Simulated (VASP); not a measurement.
Ca3HfI, 5 atoms in the cell. Symmetry: Pm-3m, No. 221, cubic system. The conventional cell has a = 4.929 Å, b = 4.929 Å, c = 4.929 Å, α = 90.00°, β = 90.00°, γ = 90.00°. Within 3.3 Å of Ca (site symmetry 4/mmm) lie 2 I at 2.46 Å. Hf (site symmetry m-3m) has 12 Ca at 3.49 Å and 8 I at 4.27 Å within 4.6 Å. Within 3.3 Å of I (site symmetry m-3m) lie 6 Ca at 2.46 Å. The cell was generated, and may not be a known phase.

```yaml
Program: VASP 6.6.1
Task: relaxation of cell and atoms
Functional: PBE
Potentials_or_basis: VASP PAW PBE potentials, release 64 (Ca_sv, Hf_pv, I)
Cutoff: 500 eV
k_mesh: 4 × 4 × 4
Occupations: gaussian, width 0.1 eV
Spin: no spin polarisation
Dipole_correction: no
Further_INCAR_settings: ALGO = Normal; EDIFF = 1e-07; IBRION = 2; EDIFFG = -0.04; NSW = 90; ISIF = 3
```

Potentials or basis: VASP PAW PBE potentials, release 64 (Ca_sv, Hf_pv, I).

The run is started by

```console
$ cat potpaw_PBE.64/Ca_sv/POTCAR potpaw_PBE.64/Hf_pv/POTCAR potpaw_PBE.64/I/POTCAR > POTCAR
$ mpirun -np 1 vasp_std > vasp.out
```

Hardware: 1 thread of Intel Xeon 8481C (shared host).

Q: Estimate the wall time of this run.

A: Run time: 4 min on 1 thread of Intel Xeon 8481C, on a shared host, peak memory 0.23 GiB. Counts: scf iterations 59, k points 10, ion steps 4.
